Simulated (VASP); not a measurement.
Set up this calculation in VASP 6.6.1, as the native input.

```yaml
Task: single point
Functional: PBEsol
Potentials_or_basis: VASP PAW PBE potentials, release 64 (Sn_d)
Cutoff: 520 eV
k_mesh: 6 × 4 × 1
Occupations: fermi-dirac, width 0.02 eV
Spin: no spin polarisation
Dipole_correction: yes
Further_INCAR_settings: ALGO = Normal; EDIFF = 1e-07; NBANDS = 36
```

The structure of Sn lies in POSCAR:

```
Sn
1.0
    4.6230980580      0.0000000000      0.0000000000
    0.0000000000      6.5380479738      0.0000000000
    0.0000000000      0.0000000000     18.3115000000
Sn
4
Direct
    0.0000000000      0.3750000000      0.4368825867
    0.5000000000      0.1250000000      0.4368825867
    0.5000000000      0.8750000000      0.5631174133
    0.0000000000      0.6250000000      0.5631174133
```

One way to write it, as run:

INCAR

```
PREC     = Accurate       # precision mode
ENCUT    = 520            # plane-wave cutoff, eV
EDIFF    = 1E-7           # SCF threshold, eV
ISMEAR   = -1             # smearing method
SIGMA    = 0.02           # smearing width, eV
LREAL    = F              # projectors in reciprocal space
LASPH    = T              # aspherical terms in the spheres
NELM     = 60             # most SCF steps
ALGO     = Normal         # electronic algorithm
ISIF     = 2              # what is computed and relaxed
LWAVE    = F              # write WAVECAR
LCHARG   = T              # write CHGCAR
LDIPOL   = T            
IDIPOL   = 3            
DIPOL    = 0.5 0.5 0.500
GGA      = PS             # functional
LELF     = T              # ELF
LVHAR    = T            
LVACPOTAV= T            
NBANDS   = 36             # bands
```

KPOINTS

```
regular mesh
0
Gamma
  6 4 1
```

Potentials or basis: VASP PAW PBE potentials, release 64 (Sn_d).

The run is started by

```console
$ cat potpaw_PBE.64/Sn_d/POTCAR > POTCAR
$ mpirun -np 1 vasp_std > vasp.out
```

Results of the run:

```yaml
Largest_force: 0.129 eV/Å
```

Caveat: the PAW data sets were made with another functional, which shifts forces and pressure a little.

Wall time 4.1 min on 1 thread of Intel Xeon 8481C (shared host), peak memory 0.6 GiB.
